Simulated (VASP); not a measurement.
Write the native input for VASP 6.6.1 that does the following.

```
Task                   : single point
Functional             : LDA
Potentials or basis    : VASP PAW LDA potentials, release 64 (Mg_sv, O)
Cutoff                 : 840 eV
k mesh                 : 8 × 8 × 8
Occupations            : fermi-dirac, width 0.03 eV
Spin                   : no spin polarisation
Dipole correction      : no
Further INCAR settings : ALGO = Normal; EDIFF = 1e-06; NBANDS = 15
```

The structure of MgO lies in POSCAR:

```
MgO
1.0
    0.0000000000      2.1100000000      2.1100000000
    2.1100000000      0.0000000000      2.1100000000
    2.1100000000      2.1100000000      0.0000000000
Mg O
1 1
Direct
    0.0000000000      0.0000000000      0.0000000000
    0.5000000000      0.5000000000      0.5000000000
```

The input as run:

INCAR

```
PREC = Accurate ; ENCUT = 840
EDIFF = 1E-6 ; ISMEAR = -1
SIGMA = 0.03 ; LREAL = F
LASPH = T ; NELM = 120
ALGO = Normal ; ISIF = 2
LWAVE = F ; LCHARG = T
GGA = CA ; LELF = T
LVHAR = T ; NBANDS = 15
GGA_COMPAT = F
```

KPOINTS

```
regular mesh
0
Gamma
  8 8 8
```

Potentials or basis: VASP PAW LDA potentials, release 64 (Mg_sv, O).

The run is started by

```console
$ cat potpaw_LDA.64/Mg_sv/POTCAR potpaw_LDA.64/O/POTCAR > POTCAR
$ mpirun -np 1 vasp_std > vasp.out
```

It gave:

| Property | Result |
| --- | --- |
| Pressure | -6.4 GPa |
| Band gap on the k mesh | 4.61 eV |

Caveat: the cell stands under tension.

Run time: 8.5 s on 1 thread of Intel(R) Xeon(R) Platinum 8488C (Sapphire Rapids), with other jobs on the host, peak memory 0.14 GiB.
